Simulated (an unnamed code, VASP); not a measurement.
# H2S: VASP beside the unnamed code

INCAR

```
PREC     = Accurate       # precision mode
ENCUT    = 400            # plane-wave cutoff, eV
EDIFF    = 1E-6           # SCF threshold, eV
ISMEAR   = 0              # smearing method
SIGMA    = 0.005          # smearing width, eV
LREAL    = F              # projectors in reciprocal space
LASPH    = T              # aspherical terms in the spheres
NELM     = 120            # most SCF steps
ALGO     = Normal         # electronic algorithm
ISIF     = 2              # what is computed and relaxed
LWAVE    = F              # write WAVECAR
LCHARG   = F              # write CHGCAR
GGA      = PE             # functional
NBANDS   = 11             # bands
GGA_COMPAT= F            
NELMDL   = -8
```

File KPOINTS:

```
Automatic mesh
0
Gamma
  1 1 1
```

POSCAR

```
H2S
1.0
   12.3255669104      0.0000000000      0.0000000000
    0.0000000000     12.8255669104      0.0000000000
    0.0000000000      0.0000000000     13.3255669104
S H
1 2
Direct
    0.5294691500      0.5110600700      0.4594833100
    0.5162436300      0.4312875900      0.5244762600
    0.4663476000      0.5742980600      0.5158113300
```

Input for the unnamed code:

```yaml
crystal:
  lattice:
    - [12.3255669104, 0.0, 0.0]
    - [0.0, 12.8255669104, 0.0]
    - [0.0, 0.0, 13.3255669104]
  atoms:
    - { symbol: S, position: [0.52946915, 0.51106007, 0.45948331] }
    - { symbol: H, position: [0.51624363, 0.43128759, 0.52447626] }
    - { symbol: H, position: [0.4663476, 0.57429806, 0.51581133] }
hamiltonian:
  xc: pbe
kpoints:
  mp_grid: { grid: [1, 1, 1] }
scf:
  occupations: { method: gaussian, width: 0.005 }
  max_iter: 140
  lower_state_search: "off"
output:
  forces: true
```

Alike in both runs: task single point; functional PBE; k mesh 1 × 1 × 1; occupations gaussian, width 0.005 eV; no spin polarisation.

```csv
,VASP,unnamed code
version,VASP 6.6.1,unnamed code
potentials or method,"VASP PAW PBE potentials, release 64 (S, H)","scalar-relativistic, plane waves, PAW"
plane-wave cutoff (eV),400,420
valence electrons in the cell,8,8
```

The unnamed code gave:

- rms of the force components (eV/Å): 0.016

Task: Estimate VASP's values.

Result: rms of the force components (eV/Å): 0.023.

Atom by atom the forces differ by 0.033 eV/Å (rms over components). With one functional, cell and mesh, what is left measures potentials, basis and numerics.

Run times:

|  | VASP | unnamed code |
| --- | --- | --- |
| wall time | not given | 1.7 s |
| run on | 1 core | 2 threads |
| processor | AMD EPYC 7R43 (Zen 3) | AMD EPYC 7R13 (Zen 3) |
| GPUs | none | 1 NVIDIA H100 GPU |
| launch command | `mpirun -np 1 vasp_gam > vasp.out` | not recorded |

Each run was timed once on a shared host, so it is rough. A run may also have computed things that aren't shown. The unnamed code was a development build. These times show the scale of the cost.
